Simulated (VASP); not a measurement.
CSO, 18 atoms in the cell. The typed cell holds 18 atoms: a = 8.126 Å, b = 8.126 Å, c = 9.232 Å, α = 79.73°, β = 64.01°, γ = 66.37°.  This cell differs from its parent crystal: dynamics (nve) at 2600 K, volume x 1.1, from the last frame before.

```yaml
Program: VASP 6.6.1
Task: single point
Functional: PBEsol
Potentials_or_basis: VASP PAW PBE potentials, release 64 (C, S, O)
Cutoff: 520 eV
k_mesh: 2 × 2 × 1, shifted
Occupations: fermi-dirac, width 0.2241 eV
Spin: no spin polarisation
Dipole_correction: no
Further_INCAR_settings: ALGO = Normal; EDIFF = 1e-06; NBANDS = 63
```

Potentials or basis: VASP PAW PBE potentials, release 64 (C, S, O).

Run with:

```console
$ cat potpaw_PBE.64/C/POTCAR potpaw_PBE.64/S/POTCAR potpaw_PBE.64/O/POTCAR > POTCAR
$ mpirun -np 1 vasp_std > vasp.out
```

Hardware: 1 thread of Intel(R) Xeon(R) Platinum 8488C (Sapphire Rapids), on a shared host.

Estimate the wall time of this run.

It took 70 s on 1 thread of Intel(R) Xeon(R) Platinum 8488C (Sapphire Rapids), with other jobs on the host, peak memory 0.56 GiB. Counts: scf iterations 17, k points 2.
